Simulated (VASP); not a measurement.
# ZrB2 (P6/mmm) in VASP: single point with PBE

Aim: the single point of ZrB2 with PBE.

Everything below comes from runs of VASP 6.6.1. Logs are shortened: lines on timing, memory, paths and dates and some standing lists are left out, and cuts for length are marked.

**1. The cell of the first run**

Symmetry: P6/mmm, No. 191, hexagonal system. Conventional cell: a = 3.171 Å, b = 3.171 Å, c = 3.543 Å, α = 90.00°, β = 90.00°, γ = 120.00°. Zr (site symmetry 6/mmm) has 12 B at 2.55 Å and 6 Zr at 3.17 Å within 3.4 Å. Within 2.4 Å of B (site symmetry -6m2) lie 3 B at 1.83 Å.

**2. Single point, PBE**

Contents of INCAR:

```
SYSTEM = ZrB2
  PREC = Accurate
  ENCUT = 520
  EDIFF = 1E-6
  ISMEAR = 0
  SIGMA = 0.05
  LREAL = .FALSE.
  LASPH = .TRUE.
  NELM = 100
  ALGO = Normal
  ISIF = 2
  LWAVE = .FALSE.
  LCHARG = .FALSE.
  GGA = PE
  NBANDS = 16
```

Contents of KPOINTS:

```
regular mesh
0
G
  12 12 10
  0 0 0
```

Contents of POSCAR:

```
ZrB2
1.0
    3.1709581031      0.0000000000      0.0000000000
   -1.5854790515      2.7461302716      0.0000000000
    0.0000000000      0.0000000000      3.5427929296
Zr B
1 2
Direct
    0.0000000000      0.0000000000      0.0000000000
    0.3333333333      0.6666666667      0.5000000000
    0.6666666667      0.3333333333      0.5000000000
```

Potentials or basis: VASP PAW PBE potentials, release 64 (Zr_sv, B).

The run is started by

```
cat potpaw_PBE.64/Zr_sv/POTCAR potpaw_PBE.64/B/POTCAR > POTCAR
mpirun -np 1 vasp_std > vasp.out
```

OUTCAR:

```text
SYSTEM = ZrB2
   PREC = Accurate
   ENCUT = 520
   EDIFF = 1E-6
   ISMEAR = 0
   LREAL = .FALSE.
   LASPH = .TRUE.
   NELM = 100
   ISIF = 2
   GGA = PE

 ion  position               nearest neighbor table
   1  0.000  0.000  0.000-   2 2.55   3 2.55   2 2.55   3 2.55   2 2.55   2 2.55   3 2.55   3 2.55
                             3 2.55   3 2.55   2 2.55   2 2.55
   2  0.333  0.667  0.500-   3 1.83   3 1.83   3 1.83   1 2.55   1 2.55   1 2.55   1 2.55   1 2.55
                             1 2.55
   3  0.667  0.333  0.500-   2 1.83   2 1.83   2 1.83   1 2.55   1 2.55   1 2.55   1 2.55   1 2.55
                             1 2.55

  LATTYP: Found a hexagonal cell.
 ALAT       =     3.1709581031
 C/A-ratio  =     1.1172626110

  Lattice vectors:

 A1 = (   3.1709581031,   0.0000000000,   0.0000000000)
 A2 = (  -1.5854790515,   2.7461302716,   0.0000000000)
 A3 = (   0.0000000000,   0.0000000000,   3.5427929296)

Analysis of symmetry for initial positions (statically):
=====================================================================
 Subroutine PRICEL returns:
 Original cell was already a primitive cell.

 Routine SETGRP: Setting up the symmetry group for a
 hexagonal supercell.

 Subroutine GETGRP returns: Found 24 space group operations
 (whereof 24 operations were pure point group operations)
 out of a pool of 24 trial point group operations.

The static configuration has the point symmetry D_6h.

Analysis of symmetry for dynamics (positions and initial velocities):
=====================================================================
 Subroutine PRICEL returns:
 Original cell was already a primitive cell.

 Routine SETGRP: Setting up the symmetry group for a
 hexagonal supercell.

 Subroutine GETGRP returns: Found 24 space group operations
 (whereof 24 operations were pure point group operations)
 out of a pool of 24 trial point group operations.

The dynamic configuration has the point symmetry D_6h.

 Subroutine INISYM returns: Found 24 space group operations
 (whereof 24 operations are pure point group operations),
 and found     1 'primitive' translations

----------------------------------------------------------------------------------------

                                     Primitive cell

  volume of cell :      30.8502

  direct lattice vectors                    reciprocal lattice vectors
     3.170958103  0.000000000  0.000000000     0.315362098  0.182074392  0.000000000
    -1.585479051  2.746130272  0.000000000     0.000000000  0.364148784  0.000000000
     0.000000000  0.000000000  3.542792930     0.000000000  0.000000000  0.282263180

  length of vectors
     3.170958103  3.170958103  3.542792930     0.364148784  0.364148784  0.282263180

  position of ions in fractional coordinates (direct lattice)
     0.000000000  0.000000000  0.000000000
     0.333333333  0.666666667  0.500000000
     0.666666667  0.333333333  0.500000000

  ion indices of the primitive-cell ions
   primitive index   ion index
                 1           1
                 2           2
                 3           3

----------------------------------------------------------------------------------------

 KPOINTS: regular mesh

Automatic generation of k-mesh.
 Grid dimensions read from file:
 generate k-points for:   12   12   10

 Generating k-lattice:

  Cartesian coordinates                     Fractional coordinates (reciprocal lattice)
     0.026280175  0.015172866  0.000000000     0.083333333 -0.000000000  0.000000000
     0.000000000  0.030345732  0.000000000     0.000000000  0.083333333  0.000000000
     0.000000000  0.000000000  0.028226318     0.000000000  0.000000000  0.100000000

  Length of vectors
     0.030345732  0.030345732  0.028226318

  Shift w.r.t. Gamma in fractional coordinates (k-lattice)
     0.000000000  0.000000000  0.000000000

 Subroutine IBZKPT returns following result:
 ===========================================

 Found    114 irreducible k-points:

 Following reciprocal coordinates:
            Coordinates               Weight
  0.000000  0.000000  0.000000      1.000000
  0.083333  0.000000  0.000000      6.000000
  0.166667  0.000000  0.000000      6.000000
  0.250000  0.000000  0.000000      6.000000
  0.333333  0.000000  0.000000      6.000000
  0.416667  0.000000  0.000000      6.000000
[... 16 lines left out ...]
  0.250000  0.000000  0.100000     12.000000
  0.333333  0.000000  0.100000     12.000000
 [... further k-points ...]
   k-points           NKPTS =    114   k-points in BZ     NKDIM =    114   number of bands    NBANDS=     16
   number of dos      NEDOS =    301   number of ions     NIONS =      3
   total plane-waves  NPLWV =  16128
   dimension x,y,z NGX =    24 NGY =   24 NGZ =   28
   dimension x,y,z NGXF=    48 NGYF=   48 NGZF=   56
   ions per type =               1   2
   NGX,Y,Z   is equivalent  to a cutoff of  12.58, 12.58, 13.14 a.u.
   NGXF,Y,Z  is equivalent  to a cutoff of  25.17, 25.17, 26.28 a.u.
 SYSTEM =  ZrB2
   PREC   = accura    normal or accurate (medium, high low for compatibility)
   ISTART =      0    job   : 0-new  1-cont  2-samecut
   ICHARG =      2    charge: 1-file 2-atom 10-const
   ISPIN  =      1    spin polarized calculation?
   LNONCOLLINEAR =      F non collinear calculations
   LSORBIT =      F    spin-orbit coupling
   LASPH  =      T    aspherical Exc in radial PAW
   ENCUT  =  520.0 eV  38.22 Ry    6.18 a.u.   5.90  5.90  6.59*2*pi/ulx,y,z
   NELM   =    100;   NELMIN=  2; NELMDL= -5     # of ELM steps
   EDIFF  = 0.1E-05   stopping-criterion for ELM
   LREAL  =      F    real-space projection
   EDIFFG = 0.1E-04   stopping-criterion for IOM
   NSW    =      0    number of steps for IOM
   IBRION =     -1    ionic relax: 0-MD 1-quasi-New 2-CG
   NFREE  =      0    steps in history (QN), initial steepest desc. (CG)
   ISIF   =      2    stress and relaxation
   ISYM   =      2    0-nonsym 1-usesym 2-fastsym
   POTIM  = 0.5000    time-step for ionic-motion
   TEBEG  =    0.0;   TEEND  =   0.0 temperature during run
   PSTRESS=    0.0 pullay stress
   NELECT =      18.0000    total number of electrons
   NUPDOWN=      -1.0000    fix difference up-down
   EMIN   =  10.00;   EMAX   =-10.00  energy-range for DOS
   EFERMI =   0.00;   METHOD = LEGACY
   ISMEAR =     0;   SIGMA  =   0.05  broadening in eV -4-tet -1-fermi 0-gaus
   EFERMI_NEDOS =   21; number of points for ismear=-14 and -15
   IALGO  =     38    algorithm
   IMIX   =      4    mixing-type and parameters
     AMIX     =   0.40;   BMIX     =  1.00
     AMIX_MAG =   1.60;   BMIX_MAG =  1.00
  volume/ion in A,a.u.               =      10.28        69.40
  Fermi-wavevector in a.u.,A,eV,Ry     =   1.367980  2.585108 25.461538  1.871370
  Thomas-Fermi vector in A             =   2.493985
   LORBIT       =      0    0 simple, 1 ext, 2 COOP (PROOUT), +10 PAW based schemes
   GGA     = PE    functional components
   LHFCALC =     F    Hartree Fock is set to
   AEXX    =    0.0000 exact exchange contribution
   IVDW    =     0    specifies the selected vdW correction
   LEPSILON=     F    determine dielectric tensor
   LRPA    =     F    only Hartree local field effects (RPA)
 non-spin polarized calculation
 Gauss-broadening in eV      SIGMA  =   0.05
  energy-cutoff  :      520.00
  volume of cell :       30.85
 maximum number of plane-waves:       852
 NGX is ok and might be reduce to    24
   NGX = 11   NGY = 11   NGZ = 13

 number of electron      18.0000000 magnetization

 Free energy of the ion-electron system (eV)
  ---------------------------------------------------
  ext. energy  EPLUGINS =         0.00000000
  ---------------------------------------------------
  free energy    TOTEN  =       -24.97976625 eV

  energy without entropy =      -24.97915240  energy(sigma->0) =      -24.97945932

 E-fermi :  10.5941     XC(G=0): -12.4271

 val. band max:       10.5742919782   @ k =   0.0833   0.0000   0.3000
 cond. band min:      10.5946202214   @ k =   0.0833   0.0833   0.3000
 fundamental gap:      0.0203282432
 Fermi energy:        10.5940600105

 k-point     1 :       0.0000    0.0000    0.0000
  band No.  band energies     occupation
      1     -38.1593      2.00000
      2     -16.3441      2.00000
      3     -15.7928      2.00000
      4     -15.7928      2.00000
      5      -2.2280      2.00000
      6       7.8816      2.00000
[... 8 lines left out ...]
     15      15.6383      0.00000
     16      15.6383      0.00000

 k-point     2 :       0.0833    0.0000    0.0000
  band No.  band energies     occupation
      1     -38.1517      2.00000
      2     -16.3327      2.00000
      3     -15.8599      2.00000
      4     -15.8074      2.00000
      5      -2.0894      2.00000
      6       7.4725      2.00000
[... 8 lines left out ...]
     15      16.1614      0.00000
     16      16.5301      0.00000

 k-point     3 :       0.1667    0.0000    0.0000
  band No.  band energies     occupation
      1     -38.1307      2.00000
      2     -16.3014      2.00000
      3     -16.0393      2.00000
      4     -15.8468      2.00000
      5      -1.6892      2.00000
      6       6.5045      2.00000
[... 8 lines left out ...]
     15      17.2458      0.00000
     16      17.3936      0.00000

 k-point     4 :       0.2500    0.0000    0.0000
  band No.  band energies     occupation
      1     -38.1019      2.00000
      2     -16.2758      2.00000
      3     -16.2583      2.00000
      4     -15.9001      2.00000
      5      -1.0656      2.00000
      6       5.3304      2.00000
[... 8 lines left out ...]
     15      17.5965      0.00000
     16      19.2450      0.00000
[... 324 lines left out ...]
 k-point    22 :       0.1667    0.0000    0.1000
  band No.  band energies     occupation
      1     -38.1290      2.00000
      2     -16.3351      2.00000
      3     -16.0355      2.00000
      4     -15.8442      2.00000
      5      -1.5630      2.00000
      6       6.4921      2.00000
[... 8 lines left out ...]
     15      17.2707      0.00000
     16      17.9096      0.00000

 k-point    23 :       0.2500    0.0000    0.1000
  band No.  band energies     occupation
      1     -38.1002      2.00000
      2     -16.2944      2.00000
      3     -16.2670      2.00000
      4     -15.8972      2.00000
      5      -0.9636      2.00000
      6       5.2839      2.00000
[... 8 lines left out ...]
     15      17.7063      0.00000
     16      19.3409      0.00000

 k-point    24 :       0.3333    0.0000    0.1000
  band No.  band energies     occupation
      1     -38.0712      2.00000
      2     -16.4987      2.00000
      3     -16.2444      2.00000
      4     -15.9496      2.00000
      5      -0.1920      2.00000
      6       4.0495      2.00000
[... 8 lines left out ...]
     15      18.1988      0.00000
     16      20.9216      0.00000

 [... further k-points ...]
[... 5 lines left out ...]
  --------------------------------------------------------------------------------------
  -------------------------------------------------------------------------------------
  Total        0.0154572      0.0154572      0.0394241      0.0000000      0.0000000      0.0000000
  in kB        0.8027580      0.8027580      2.0474570      0.0000000      0.0000000      0.0000000
  external PRESSURE =       1.2176577 kB  Pullay stress =       0.0000000 kB

 VOLUME and BASIS-vectors are now :
 -----------------------------------------------------------------------------
  energy-cutoff  :      520.00
  volume of cell :       30.85
      direct lattice vectors                 reciprocal lattice vectors
     3.170958103  0.000000000  0.000000000     0.315362098  0.182074392  0.000000000
    -1.585479051  2.746130272  0.000000000     0.000000000  0.364148784  0.000000000
     0.000000000  0.000000000  3.542792930     0.000000000  0.000000000  0.282263180

 POSITION                                       TOTAL-FORCE (eV/Angst)
 -----------------------------------------------------------------------------------
      0.00000      0.00000      0.00000         0.000000      0.000000      0.000000
     -0.00000      1.83075      1.77140         0.000000     -0.000000      0.000000
      1.58548      0.91538      1.77140        -0.000000      0.000000      0.000000
 -----------------------------------------------------------------------------------
    total drift:                               -0.000000      0.000000     -0.000000

  FREE ENERGIE OF THE ION-ELECTRON SYSTEM (eV)
  ---------------------------------------------------
  free  energy   TOTEN  =       -24.9797662518 eV

  energy  without entropy=      -24.9791523962  energy(sigma->0) =      -24.97945932
```

It took 16 s on 1 thread of Intel Xeon 6975P-C (Granite Rapids), shared host; peak memory 0.18 GiB.

Results:

```yaml
Free_energy: -24.9798 eV
Pressure: 0.1 GPa
Band_gap_on_the_k_mesh: zero (bands 9 and 10 overlap by 1.10 eV)
```

Stress tensor (GPa, compression positive):
```
0.08 0.00 0.00
0.00 0.08 0.00
0.00 0.00 0.20
```
